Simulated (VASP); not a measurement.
Input of a VASP 6.6.1 run:

Contents of INCAR:

```
PREC = Accurate
ENCUT = 520
EDIFF = 1E-6
ISMEAR = 0
SIGMA = 0.15
LREAL = F
LASPH = T
NELM = 80
ALGO = Normal
ISIF = 2
LWAVE = F
LCHARG = T
GGA = PS
LELF = T
LVHAR = T
NBANDS = 10
```

The input KPOINTS:

```
regular mesh
0
Gamma
  20 20 20
```

File POSCAR:

```
Re
1.0
    0.0000000000      2.0342500000      1.9453750000
    2.0342500000      0.0000000000      1.9453750000
    2.0342500000      2.0342500000      0.0000000000
Re
1
Direct
    0.0000000000      0.0000000000      0.0000000000
```

Potentials or basis: VASP PAW PBE potentials, release 64 (Re).

Launch:

```sh
$ cat potpaw_PBE.64/Re/POTCAR > POTCAR
$ mpirun -np 1 vasp_std > vasp.out
```

(1) Estimate the pressure.

(2) Estimate the band gap on the k mesh.

Answers

(1) -31.0 GPa.

(2) zero (an odd number of electrons rules out a gap without spin polarisation).

Caveat: the cell differs from its parent crystal (strain +0.030 along x and y, -0.015 along z); the stress differs along the axes, from -34 to -24 GPa; the PAW data sets were made with another functional, which shifts forces and pressure a little; spin-orbit coupling is left out, which moves the levels of the heavy elements.

A run of the PBEsol single point behind this took 67 s of wall time on one MPI rank of AMD EPYC 9R45 (Zen 5). The host was shared, so the time is rough.
